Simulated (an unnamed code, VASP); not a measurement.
Given: the input of a run of VASP 6.6.1 on Ge.

INCAR

```
SYSTEM = Ge
  PREC = Accurate
  ENCUT = 520
  EDIFF = 1E-7
  ISMEAR = -1
  SIGMA = 0.05
  LREAL = .FALSE.
  LASPH = .TRUE.
  NELM = 60
  ALGO = Normal
  ISIF = 2
  LWAVE = .FALSE.
  LCHARG = .TRUE.
  GGA = PS
  LELF = .TRUE.
  LVHAR = .TRUE.
  NBANDS = 66
```

File KPOINTS:

```
regular mesh
0
G
  8 8 2
  0 0 0
```

The input POSCAR:

```
Ge
1.0
    4.0031158814      0.0000000000      0.0000000000
   -2.0015579407      3.4668000476      0.0000000000
    0.0000000000      0.0000000000     13.1567068600
Ge
8
Direct
    0.3333333333      0.6666666667      0.1559415700
    0.6666666667      0.3333333333      0.8440584300
    0.6666666667      0.3333333333      0.6559415700
    0.3333333333      0.6666666667      0.3440584300
    0.0000000000      0.0000000000      0.0931488400
    0.0000000000      0.0000000000      0.9068511600
    0.0000000000      0.0000000000      0.5931488400
    0.0000000000      0.0000000000      0.4068511600
```

Potentials or basis: VASP PAW PBE potentials, release 64 (Ge_d).

Command:

```console
$ cat potpaw_PBE.64/Ge_d/POTCAR > POTCAR
$ mpirun -np 1 vasp_std > vasp.out
```

Translate it to the unnamed code. Potentials there: unnamed-code PAW.

As run (the cutoff follows the program's own potentials):

input.yaml

```yaml
crystal:
  lattice:
    - [4.0031158814, 0.0, 0.0]
    - [-2.0015579407, 3.4668000476, 0.0]
    - [0.0, 0.0, 13.15670686]
  atoms:
    - { symbol: Ge, position: [0.3333333333, 0.6666666667, 0.15594157] }
    - { symbol: Ge, position: [0.6666666667, 0.3333333333, 0.84405843] }
    - { symbol: Ge, position: [0.6666666667, 0.3333333333, 0.65594157] }
    - { symbol: Ge, position: [0.3333333333, 0.6666666667, 0.34405843] }
    - { symbol: Ge, position: [0.0, 0.0, 0.09314884] }
    - { symbol: Ge, position: [0.0, 0.0, 0.90685116] }
    - { symbol: Ge, position: [0.0, 0.0, 0.59314884] }
    - { symbol: Ge, position: [0.0, 0.0, 0.40685116] }
hamiltonian:
  xc: pbesol
  pseudopotentials: { kind: paw }
kpoints:
  mp_grid: { grid: [8, 8, 2] }
scf:
  occupations: { method: fermi_dirac, width: 0.05 }
output:
  forces: true
  stress: true
  eigenvalues: true
```

Potentials or basis: unnamed-code PAW.

Command:

```sh
$ dft run input.yaml --threads 4 --pin off --max-ram 11264MiB --backend cpu --events-out ev --progress --plain --runs-dir out
```

Both were run:

|  | VASP | unnamed code | unnamed code less VASP |
| --- | --- | --- | --- |
| gap on the k mesh at the Fermi level (eV) | 0.05 | 0.05 | +0.005 |
| least direct gap on the mesh (eV) | 0.05 | 0.05 | +0.005 |
| pressure (GPa) | -0.1 | 0.0 | +0.09 |
| traceless stress, the component that is largest in VASP (GPa) | -0.17 | -0.18 | -0.004 |

VASP's potentials were made for PBE, not for PBEsol. With one functional, cell and mesh, what is left measures potentials, basis and numerics.

Time and hardware:

- unnamed code: 3.1 s of wall time on 4 threads of an AMD EPYC 7R43 (Zen 3), started by `dft run input.yaml --threads 4 --pin off --max-ram 11264MiB --backend cpu --events-out ev --progress --plain --runs-dir out`.

Each time is that of a single run on a shared host, so it is rough. A run may also have computed things that aren't shown. The unnamed code was a development build.
